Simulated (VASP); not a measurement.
# Ti2TeS (P4mm) in VASP: single point with PBE

Aim: the single point of Ti2TeS with PBE.

All numbers are computed with VASP 6.6.1; they aren't measurements. Logs are shortened: lines on timing, memory, paths and dates and some standing lists are left out, and cuts for length are marked.

## 1. The cell of the first run

It takes space group P4mm (No. 99, tetragonal). Conventional cell: a = 3.447 Å, b = 3.447 Å, c = 6.497 Å, α = 90.00°, β = 90.00°, γ = 90.00°. Ti (site symmetry 4mm) has 1 S at 2.42 Å and 4 Te at 2.76 Å and 4 Ti at 2.98 Å within 3.2 Å. Within 3.3 Å of Ti (site symmetry 4mm) lie 4 S at 2.54 Å and 4 Ti at 2.98 Å and 1 Te at 3.00 Å. Te (site symmetry 4mm) has 6 Ti at 2.76 to 3.50 Å and 4 Te at 3.45 Å and 4 S at 3.71 Å within 3.8 Å. S (site symmetry 4mm) has 5 Ti at 2.42 to 2.54 Å within 3.2 Å.

The cell was generated, and may not be a known phase.

## 2. Single point, PBE, collinear spin

Contents of INCAR:

```
PREC = Accurate ; ENCUT = 500
EDIFF = 1E-6 ; ISMEAR = 0
SIGMA = 0.15 ; LREAL = F
LASPH = T ; NELM = 200
ALGO = Normal ; ISIF = 2
LWAVE = F ; LCHARG = T
ISPIN = 2 ; MAGMOM = 1 1 0 0
LORBIT = 11 ; LMAXMIX = 4
GGA = PE ; LELF = T
LVHAR = T ; NBANDS = 30
GGA_COMPAT = F
```

Contents of KPOINTS:

```
regular mesh
0
Gamma
  5 5 2
```

Contents of POSCAR:

```
Ti2TeS
1.0
    3.4469536099      0.0000000000      0.0000000000
    0.0000000000      3.4469536099      0.0000000000
    0.0000000000      0.0000000000      6.4974919831
Ti Te S
2 1 1
Direct
    0.0000000000      0.0000000000      0.5158847431
    0.5000000000      0.5000000000      0.7787122321
    0.5000000000      0.5000000000      0.3176540813
    0.0000000000      0.0000000000     -0.1122510565
```

Potentials or basis: VASP PAW PBE potentials, release 64 (Ti_sv, Te, S).

Command:

```sh
$ cat potpaw_PBE.64/Ti_sv/POTCAR potpaw_PBE.64/Te/POTCAR potpaw_PBE.64/S/POTCAR > POTCAR
$ mpirun -np 1 vasp_std > vasp.out
```

OUTCAR:

```text
PREC = Accurate
   ENCUT = 500
   EDIFF = 1E-6
   ISMEAR = 0
   LREAL = F
   LASPH = T
   NELM = 200
   ISIF = 2
   ISPIN = 2
   LORBIT = 11
   GGA = PE

 ion  position               nearest neighbor table
   1  0.000  0.000  0.516-   4 2.42   3 2.76   3 2.76   3 2.76   3 2.76
   2  0.500  0.500  0.779-   4 2.54   4 2.54   4 2.54   4 2.54   3 3.00
   3  0.500  0.500  0.318-   1 2.76   1 2.76   1 2.76   1 2.76   2 3.00
   4  0.000  0.000  0.888-   1 2.42   2 2.54   2 2.54   2 2.54   2 2.54

  LATTYP: Found a simple tetragonal cell.
 ALAT       =     3.4469536099
 C/A-ratio  =     1.8849954825

  Lattice vectors:

 A1 = (   3.4469536099,   0.0000000000,   0.0000000000)
 A2 = (   0.0000000000,   3.4469536099,   0.0000000000)
 A3 = (   0.0000000000,   0.0000000000,   6.4974919831)

Analysis of symmetry for initial positions (statically):
=====================================================================
 Subroutine PRICEL returns:
 Original cell was already a primitive cell.

 Routine SETGRP: Setting up the symmetry group for a
 simple tetragonal supercell.

 Subroutine GETGRP returns: Found  8 space group operations
 (whereof  8 operations were pure point group operations)
 out of a pool of 16 trial point group operations.

The static configuration has the point symmetry C_4v.

Analysis of symmetry for dynamics (positions and initial velocities):
=====================================================================
 Subroutine PRICEL returns:
 Original cell was already a primitive cell.

 Routine SETGRP: Setting up the symmetry group for a
 simple tetragonal supercell.

 Subroutine GETGRP returns: Found  8 space group operations
 (whereof  8 operations were pure point group operations)
 out of a pool of 16 trial point group operations.

The dynamic configuration has the point symmetry C_4v.

Analysis of structural, dynamic, and magnetic symmetry:
=====================================================================
 Subroutine PRICEL returns:
 Original cell was already a primitive cell.

 Routine SETGRP: Setting up the symmetry group for a
 simple tetragonal supercell.

 Subroutine GETGRP returns: Found  8 space group operations
 (whereof  8 operations were pure point group operations)
 out of a pool of 16 trial point group operations.

The overall configuration has the point symmetry C_4v.

 Subroutine INISYM returns: Found  8 space group operations
[... 113 lines left out ...]
   GGA     = PE    functional components
   LHFCALC =     F    Hartree Fock is set to
   AEXX    =    0.0000 exact exchange contribution
   IVDW    =     0    specifies the selected vdW correction
   LEPSILON=     F    determine dielectric tensor
   LRPA    =     F    only Hartree local field effects (RPA)
 spin polarized calculation
 Gauss-broadening in eV      SIGMA  =   0.15
  energy-cutoff  :      500.00
  volume of cell :       77.20
 maximum number of plane-waves:      1972
 NGX is ok and might be reduce to    28
   NGX = 13   NGY = 13   NGZ = 23

 number of electron      35.9999993 magnetization       0.0012002

 Free energy of the ion-electron system (eV)
  ---------------------------------------------------
  ext. energy  EPLUGINS =         0.00000000
  ---------------------------------------------------
  free energy    TOTEN  =       -26.75389316 eV

  energy without entropy =      -26.71860430  energy(sigma->0) =      -26.73624873

 E-fermi :   8.8889     XC(G=0): -10.8319

 val. band max:        8.8344411385   @ k =   0.2000   0.0000   0.5000
 cond. band min:       8.8935810098   @ k =   0.0000   0.0000   0.0000
 fundamental gap:      0.0591398713
 Fermi energy:         8.8888757213

 spin component 1

 k-point     1 :       0.0000    0.0000    0.0000
  band No.  band energies     occupation
      1     -48.6599      1.00000
      2     -48.2416      1.00000
      3     -24.9576      1.00000
      4     -24.9576      1.00000
      5     -24.8660      1.00000
      6     -24.5573      1.00000
[... 385 lines left out ...]
     29      14.4358      0.00000
     30      14.8131      0.00000
 Fermi energy:         8.8888757213

 spin component 2

 k-point     1 :       0.0000    0.0000    0.0000
  band No.  band energies     occupation
      1     -48.6590      1.00000
      2     -48.2416      1.00000
      3     -24.9567      1.00000
      4     -24.9567      1.00000
      5     -24.8650      1.00000
      6     -24.5572      1.00000
[... 385 lines left out ...]
     29      14.4358      0.00000
     30      14.8134      0.00000

------------------------ aborting loop because EDIFF is reached ----------------------------------------

  FORCE on cell =-STRESS in cart. coord.  units (eV):
  Direction    XX          YY          ZZ          XY          YZ          ZX
  --------------------------------------------------------------------------------------
  -------------------------------------------------------------------------------------
  Total        0.3499371      0.3499371     -0.0116854      0.0000000      0.0000000      0.0000000
  in kB        7.2624640      7.2624640     -0.2425134      0.0000000      0.0000000      0.0000000
  external PRESSURE =       4.7608049 kB  Pullay stress =       0.0000000 kB

 VOLUME and BASIS-vectors are now :
 -----------------------------------------------------------------------------
  energy-cutoff  :      500.00
  volume of cell :       77.20
      direct lattice vectors                 reciprocal lattice vectors
     3.446953610  0.000000000  0.000000000     0.290111244  0.000000000  0.000000000
     0.000000000  3.446953610  0.000000000     0.000000000  0.290111244  0.000000000
     0.000000000  0.000000000  6.497491983     0.000000000  0.000000000  0.153905538

 POSITION                                       TOTAL-FORCE (eV/Angst)
 -----------------------------------------------------------------------------------
      0.00000      0.00000      3.35196        -0.000000      0.000000     -0.005321
      1.72348      1.72348      5.05968         0.000000     -0.000000      0.025985
      1.72348      1.72348      2.06395         0.000000     -0.000000     -0.039971
      0.00000      0.00000      5.76814         0.000000      0.000000      0.019307
 -----------------------------------------------------------------------------------
    total drift:                                0.000000      0.000000      0.000445

  FREE ENERGIE OF THE ION-ELECTRON SYSTEM (eV)
  ---------------------------------------------------
  free  energy   TOTEN  =       -26.7538931556 eV

  energy  without entropy=      -26.7186043013  energy(sigma->0) =      -26.73624873

 total charge

# of ion       s       p       d       tot
------------------------------------------
    1        2.166   6.130   2.017  10.313
    2        2.144   6.101   1.943  10.187
    3        1.369   2.053   0.062   3.485
    4        1.330   2.409   0.000   3.739
--------------------------------------------------
tot          7.008  16.693   4.022  27.723

 magnetization (x)

# of ion       s       p       d       tot
------------------------------------------
    1       -0.000   0.000  -0.000  -0.000
    2        0.000   0.000   0.001   0.001
    3       -0.000  -0.000   0.000  -0.000
    4       -0.000  -0.000   0.000  -0.000
--------------------------------------------------
tot          0.000  -0.000   0.001   0.001
```

OSZICAR:

```text
N       E                     dE             d eps       ncg     rms          rms(c)
DAV:   1     0.396877278409E+03    0.39688E+03   -0.16532E+04  1440   0.126E+03
DAV:   2     0.172848384201E+02   -0.37959E+03   -0.36484E+03  1446   0.392E+02
DAV:   3    -0.252611431451E+02   -0.42546E+02   -0.41535E+02  2134   0.116E+02
DAV:   4    -0.293655347300E+02   -0.41044E+01   -0.40476E+01  2136   0.311E+01
DAV:   5    -0.295757393162E+02   -0.21020E+00   -0.21016E+00  1872   0.561E+00    0.176E+01
DAV:   6    -0.273781666059E+02    0.21976E+01   -0.14846E+01  1824   0.329E+01    0.913E+00
DAV:   7    -0.279494479213E+02   -0.57128E+00   -0.20319E+01  1812   0.210E+01    0.972E+00
DAV:   8    -0.268212445010E+02    0.11282E+01   -0.75336E+00  1816   0.123E+01    0.394E+00
DAV:   9    -0.267494525140E+02    0.71792E-01   -0.33987E-01  1788   0.470E+00    0.132E+00
DAV:  10    -0.267530623489E+02   -0.36098E-02   -0.33005E-02  1866   0.114E+00    0.506E-01
DAV:  11    -0.267534783111E+02   -0.41596E-03   -0.52521E-03  1846   0.555E-01    0.241E-01
DAV:  12    -0.267537693590E+02   -0.29105E-03   -0.55783E-04  1868   0.155E-01    0.130E-01
DAV:  13    -0.267538500383E+02   -0.80679E-04   -0.16918E-04  2114   0.727E-02    0.562E-02
DAV:  14    -0.267538814488E+02   -0.31411E-04   -0.91107E-05  1666   0.567E-02    0.190E-02
DAV:  15    -0.267538896537E+02   -0.82050E-05   -0.18796E-05  1758   0.242E-02    0.882E-03
DAV:  16    -0.267538912706E+02   -0.16168E-05   -0.30822E-06  1208   0.793E-03    0.584E-03
DAV:  17    -0.267538927060E+02   -0.14354E-05   -0.49349E-06  1236   0.798E-03    0.300E-03
DAV:  18    -0.267538931556E+02   -0.44963E-06   -0.14431E-06   858   0.465E-03
   1 F= -.26753893E+02 E0= -.26736249E+02  d E =-.352889E-01  mag=     0.0006
```

Run time: 1.9 min. Hardware: 1 thread of Intel Xeon 8481C, shared host; peak memory 0.23 GiB.

Results:

```yaml
Free_energy: -26.7539 eV
Pressure: 0.5 GPa
Largest_force: 0.040 eV/Å
Band_gap_on_the_k_mesh: zero (filled and empty bands overlap)
Net_moment: 0.00 μB per cell
Valence_electrons_inside_the_program's_atomic_spheres: Ti 10.31, 10.19; Te 3.48; S 3.74
```

Forces in eV/Å, atoms in the order of the input:
```
Ti   0.000  0.000 -0.005
Ti   0.000  0.000  0.026
Te   0.000  0.000 -0.040
S    0.000  0.000  0.019
```

Levels at points of the mesh, in eV from the Fermi level:
Spin up:
```tsv
k point	band 14	band 15	band 16	band 17	band 18	band 19	band 20	band 21	band 22	band 23
(0.00, 0.00, 0.00)	-3.06	-2.29	-1.33	-1.33	-0.30	0.00	0.32	0.32	0.64	1.30
(0.00, 0.00, 0.50)	-3.15	-2.26	-1.10	-1.10	-0.37	0.01	0.22	0.22	0.81	1.40
```
Spin down:
```csv
k point,band 15,band 16,band 17,band 18,band 19,band 20,band 21,band 22
"(0.00, 0.00, 0.00)",-2.29,-1.33,-1.33,-0.30,0.01,0.32,0.32,0.64
"(0.00, 0.00, 0.50)",-2.26,-1.10,-1.10,-0.37,0.01,0.22,0.22,0.81
```

Caveat: the k points lie up to 0.48 Å⁻¹ apart; spin-orbit coupling is left out, which moves the levels of the heavy elements.

The gap in the log of VASP goes by the Fermi energy; the results here count the filled bands.